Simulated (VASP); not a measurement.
# ScTeI4 (P-6m2) in VASP: further runs, part 2 of 2

VASP 6.6.1. Earlier steps stand in the parts before.

## (4) Relaxation of cell and atoms, PBE

File INCAR:

```
SYSTEM = ScTeI4
PREC     = Accurate       ! precision mode
ENCUT    = 600            ! plane-wave cutoff, eV
EDIFF    = 1E-6           ! SCF threshold, eV
ISMEAR   = 0              ! smearing method
SIGMA    = 0.1            ! smearing width, eV
LREAL    = .FALSE.        ! projectors in reciprocal space
LASPH    = .TRUE.         ! aspherical terms in the spheres
NELM     = 100            ! most SCF steps
ALGO     = Normal         ! electronic algorithm
ISIF     = 3              ! what is computed and relaxed
LWAVE    = .FALSE.        ! write WAVECAR
LCHARG   = .FALSE.        ! write CHGCAR
GGA      = PE             ! functional
IBRION   = 2              ! ionic algorithm
NSW      = 90             ! ionic steps
EDIFFG   = -0.04          ! ionic threshold
```

File KPOINTS:

```
regular mesh
0
G
  3 3 4
  0 0 0
```

File POSCAR:

```
ScTeI4
1.0
    6.6506445400      0.0000000000      0.0000000000
   -3.3253222700      5.7596271200      0.0000000000
    0.0000000000      0.0000000000      6.3370038700
Sc Te I
1 1 4
Direct
    0.3333333300      0.6666666700      0.0000000000
    0.3333333300      0.6666666700      0.5000000000
    0.6666666700      0.3333333300      0.5000000000
    0.5194118400      0.4805881600      0.0000000000
    0.5194118400      0.0388236900      0.0000000000
    0.9611763100      0.4805881600      0.0000000000
```

Command:

```console
$ cat potpaw_PBE.64/Sc_sv/POTCAR potpaw_PBE.64/Te/POTCAR potpaw_PBE.64/I/POTCAR > POTCAR
$ mpirun -np 1 vasp_std > vasp.out
```

Run time: 31 min. Hardware: 1 thread of AMD EPYC 7R43 (Zen 3), shared host; peak memory 0.44 GiB.

Results (log left out):

```yaml
Free_energy: -17.6652 eV
Relaxed_volume: 63.26 Å³/atom
Relaxed_cell: a = 8.843 Å, b = 8.843 Å, c = 5.604 Å, α = 90.00°, β = 90.00°, γ = 120.00°
Space_group_after_relaxing_to_0.1_Å: P-6m2 (No. 187)
Energy_gained_by_relaxing: 1674.4 meV/atom
Ionic_steps: 19
Pressure_after_relaxing: 0.0 GPa
Largest_force_after_relaxing: 0.007 eV/Å
Band_gap_on_the_k_mesh: zero (an odd number of electrons rules out a gap without spin polarisation)
```

Forces in eV/Å, atoms in the order of the input:
```
Sc   0.000  0.000  0.000
Te   0.000  0.000  0.000
I    0.000  0.000  0.000
I   -0.006  0.003  0.000
I    0.000 -0.007  0.000
I    0.006  0.003  0.000
```

Step by step:
```csv
step,energy change (eV),largest force (eV/Å),pressure (GPa),volume (Å³)
1,0.0000,7.6137,20.76,242.74
2,-6.2610,2.8764,-1.65,463.63
3,-7.6194,3.6637,1.23,343.19
4,-7.5297,3.7850,0.06,367.06
5,-7.5978,3.7637,0.58,355.10
6,-9.3023,1.5132,-1.27,381.85
7,-9.6482,0.9951,-1.47,397.21
8,-9.7081,0.8924,-1.44,403.42
9,-9.7253,0.8527,-1.40,406.84
10,-10.0041,0.3732,-0.06,371.37
11,-10.0101,0.2642,0.22,365.86
12,-10.0336,0.0984,0.17,367.98
13,-10.0345,0.0559,0.16,368.48
14,-10.0388,0.0876,0.02,372.51
15,-10.0400,0.1113,-0.08,375.60
16,-10.0435,0.0810,-0.03,376.26
17,-10.0456,0.0410,0.04,377.14
18,-10.0457,0.0320,0.05,377.33
19,-10.0467,0.0069,0.02,379.54
```

Final structure:
```yaml
crystal:
  lattice:
    - [8.84333, 0.00000, 0.00000]
    - [-4.42167, 7.65855, 0.00000]
    - [0.00000, 0.00000, 5.60395]
  atoms:
    - { symbol: Sc, position: [0.33333, 0.66667, 0.00000] }
    - { symbol: Te, position: [0.33333, 0.66667, 0.50000] }
    - { symbol: I, position: [0.66667, 0.33333, 0.50000] }
    - { symbol: I, position: [0.51310, 0.48690, 0.00000] }
    - { symbol: I, position: [0.51310, 0.02620, 0.00000] }
    - { symbol: I, position: [0.97380, 0.48690, 0.00000] }
```

Levels at points of the mesh, in eV from the Fermi level:
```csv
k point,band 21,band 22,band 23,band 24,band 25,band 26
"(0.00, 0.00, 0.00)",-0.81,-0.03,-0.03,0.57,2.19,2.19
"(0.00, 0.00, 0.50)",-0.79,-0.29,0.49,0.49,2.91,3.05
```

Caveat: the k points lie up to 0.28 Å⁻¹ apart in the final cell, too coarse for converged energies and pressures of a metal; the volume moved by over 15 % at a fixed basis, so the end points are rough; spin-orbit coupling is left out, which moves the levels of the heavy elements; an odd number of electrons without spin polarisation forces a metal; a magnetic or distorted state may lie lower.

## (5) Single point, PBE, collinear spin

This run uses another cell than the first one, of 63.66 Å³/atom.

File INCAR:

```
SYSTEM = ScTeI4
PREC = Accurate ; ENCUT = 520
EDIFF = 1E-6 ; ISMEAR = 0
SIGMA = 0.1 ; LREAL = .False.
LASPH = .True. ; NELM = 150
ALGO = Normal ; ISIF = 2
LWAVE = .False. ; LCHARG = .True.
ISPIN = 2 ; MAGMOM = 1 0 0 0 0 0
LORBIT = 11 ; LMAXMIX = 4
GGA = PE ; LELF = .True.
LVHAR = .True. ; NBANDS = 36
```

File KPOINTS:

```
Automatic mesh
0
Gamma
  3 3 4
  0 0 0
```

File POSCAR:

```
ScTeI4
1.0
    8.8667218481      0.0000000000      0.0000000000
   -4.4333609241      7.6788063688      0.0000000000
    0.0000000000      0.0000000000      5.6103368785
Sc Te I
1 1 4
Direct
    0.3333333333      0.6666666667      0.0000000000
    0.3333333333      0.6666666667      0.5000000000
    0.6666666667      0.3333333333      0.5000000000
    0.5125520116      0.4874479884      0.0000000000
    0.5125520116      0.0251040232      0.0000000000
    0.9748959768      0.4874479884      0.0000000000
```

Command:

```console
$ cat potpaw_PBE.64/Sc_sv/POTCAR potpaw_PBE.64/Te/POTCAR potpaw_PBE.64/I/POTCAR > POTCAR
$ mpirun -np 1 vasp_std > vasp.out
```

Wall time 7.5 min (1 thread of AMD EPYC 7R43 (Zen 3), shared host); peak memory 0.71 GiB.

Results (log left out):

| Property | Result |
| --- | --- |
| Free energy | -17.6912 eV |
| Pressure | 0.0 GPa |
| Largest force | 0.010 eV/Å |
| Net moment | 0.82 μB per cell |
| Site moments | Sc -0.02; Te +0.29; I +0.02, +0.06 (each value once) μB |
| Valence electrons inside the program's atomic spheres | Sc 9.40; Te 3.35; I 4.18, 4.26 (each value once) |

Forces in eV/Å, atoms in the order of the input:
```
Sc   0.000  0.000  0.000
Te   0.000  0.000  0.000
I    0.000  0.000  0.000
I   -0.009  0.005  0.000
I    0.000 -0.010  0.000
I    0.009  0.005  0.000
```

Stress tensor (GPa, compression positive):
```
-0.01  0.00  0.00
 0.00 -0.01  0.00
 0.00  0.00  0.10
```

Levels at points of the mesh, in eV from the Fermi level:
Spin up:
| k point | band 20 | band 21 | band 22 | band 23 | band 24 | band 25 | band 26 | band 27 |
| --- | --- | --- | --- | --- | --- | --- | --- | --- |
| (0.00, 0.00, 0.00) | -1.13 | -0.86 | -0.18 | -0.18 | 0.50 | 2.16 | 2.16 | 2.80 |
| (0.00, 0.00, 0.50) | -1.13 | -0.84 | -0.29 | 0.36 | 0.36 | 2.88 | 2.88 | 2.97 |
Spin down:
```csv
k point,band 19,band 20,band 21,band 22,band 23,band 24,band 25,band 26
"(0.00, 0.00, 0.00)",-0.93,-0.93,-0.82,0.07,0.07,0.55,2.15,2.15
"(0.00, 0.00, 0.50)",-0.93,-0.93,-0.80,-0.32,0.56,0.56,2.88,2.88
```

Caveat: a moment this small can come from the mesh or the smearing; spin-orbit coupling is left out, which moves the levels of the heavy elements.

## (6) Overview

```csv
task,spin,cell,cutoff (eV),gap on the mesh (eV),pressure (GPa),largest force (eV/Å)
single point,off,"a = 6.651, b = 6.651, c = 6.337 Å, angles 90.0, 90.0, 120.0°, 6 atoms, atomic positions A",520,none,20.7,7.62
single point,off,"a = 8.867, b = 8.867, c = 5.610 Å, angles 90.0, 90.0, 120.0°, 6 atoms, atomic positions B",520,none,0.0,0.01
relaxation of cell and atoms,off,"relaxed from a = 6.651, b = 6.651, c = 6.337 Å, angles 90.0, 90.0, 120.0°, 6 atoms, atomic positions A",600,none,0.0,0.01
single point,collinear,"a = 8.867, b = 8.867, c = 5.610 Å, angles 90.0, 90.0, 120.0°, 6 atoms, atomic positions B",520,none,0.0,0.01
```

Alike in all rows: level PBE; potentials or basis VASP PAW PBE potentials, release 64 (Sc_sv, Te, I); k mesh 3 × 3 × 4; smearing gaussian 0.1 eV.

Caveats: some runs use coarse meshes; spin-orbit coupling is left out, which moves the levels of the heavy elements; an odd number of electrons without spin polarisation forces a metal (at least some runs); a magnetic or distorted state may lie lower (at least some runs); the volume moved by over 15 % at a fixed basis, so the end points are rough (at least some runs); a moment this small can come from the mesh or the smearing (at least some runs).

Total energies depend on the potentials used, so only differences within one code and one set of settings carry meaning.
